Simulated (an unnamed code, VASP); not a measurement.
# Two plane-wave programs on BP

```
B P
1.0
     3.20607    0.00000    0.00000
    -1.60304    2.77654    0.00000
     0.00000    0.00000   18.20000
B P
1 1
Direct
  0.00000 0.00000 0.60296
  0.66667 0.33333 0.60258
```

Alike in both runs: task single point; functional PBE; dispersion D3(BJ); k mesh 12 × 12 × 1; occupations gaussian, width 0.04 eV; no spin polarisation.

|  | VASP | unnamed code |
| --- | --- | --- |
| version | VASP 6.6.1 | unnamed code |
| potentials or method | VASP PAW PBE potentials, release 64 (B, P), cutoff 420 eV | scalar-relativistic, plane waves, PAW |
| valence electrons in the cell | 8 | 8 |

|  | VASP | unnamed code | unnamed code less VASP |
| --- | --- | --- | --- |
| gap on the k mesh at the Fermi level (eV) | 0.90 | 0.89 | -0.013 |
| least direct gap on the mesh (eV) | 0.90 | 0.89 | -0.013 |
| rms of the force components (eV/Å) | 0.010 | 0.011 | +0.0001 |

Atom by atom the forces differ by 0.000 eV/Å (rms over components). The unnamed code's warnings: xc potential rough in thin density.

Run times:

|  | VASP | unnamed code |
| --- | --- | --- |
| wall time | not given | 1.1 s |
| run on | 1 core | 2 threads |
| processor | Intel Xeon 8259CL | Intel Xeon 6975P-C (Granite Rapids) |
| launch command | `mpirun -np 1 vasp_std > vasp.out` | `dft run input.yaml --threads 2 --pin off --max-ram 5120MiB --backend cpu --events-out ev --progress --plain --runs-dir out` |

Each run was timed once on a host shared with other jobs, which can slow it. A run may also have computed things that aren't shown. The unnamed code was a development build. These times show the scale of the cost.
